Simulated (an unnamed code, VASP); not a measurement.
# Na3Zn2N in VASP and in the unnamed code

```
Na Zn N
1.0
     4.57034    0.00000    0.00000
    -2.28517    3.95803    0.00000
     0.00000    0.00000    9.59682
Na Zn N
3 2 1
Direct
  0.00000 0.00000 0.50000
  0.33333 0.66667 0.00000
  0.66667 0.33333 0.00000
  0.00000 0.00000 0.79816
  0.00000 0.00000 0.20184
  0.00000 0.00000 0.00000
```

Alike in both runs: functional PBE; k mesh 12 × 12 × 4; occupations gaussian, width 0.1 eV; no spin polarisation.

The unnamed code relaxed the structure, and its values are those at the end. VASP's run is a single point on that final structure, the one shown.

|  | VASP | unnamed code |
| --- | --- | --- |
| version | VASP 6.6.1 | unnamed code |
| potentials or method | VASP PAW PBE potentials, release 64 (Na_pv, Zn, N) | scalar-relativistic, plane waves, PAW |
| plane-wave cutoff (eV) | 520 | 420 |
| valence electrons in the cell | 50 | 56 |

The unnamed code gave:

* gap on the k mesh at the Fermi level (eV): none
* pressure (GPa): 0.0
* rms of the force components (eV/Å): 0.001

Q: Which values does VASP return?

A: gap on the k mesh at the Fermi level (eV): none; pressure (GPa): 0.1; rms of the force components (eV/Å): 0.022.

A gap of «none» marks a metal or a gap that the smearing closes. VASP's potentials hold 50 valence electrons a cell and the unnamed code's 56, so a difference there can come from the potentials and not from the codes.

Run times:

- unnamed code: 82 s of wall time on 1 thread of an Arm Neoverse V1, started by `dft run input.yaml --threads 1 --pin off --max-ram 2560MiB --backend cpu --events-out ev --progress --plain --runs-dir out`.

Each time is that of a single run on a shared host, so it is rough. The unnamed code's time covers its whole relaxation, of 4 steps. The unnamed code was a development build.
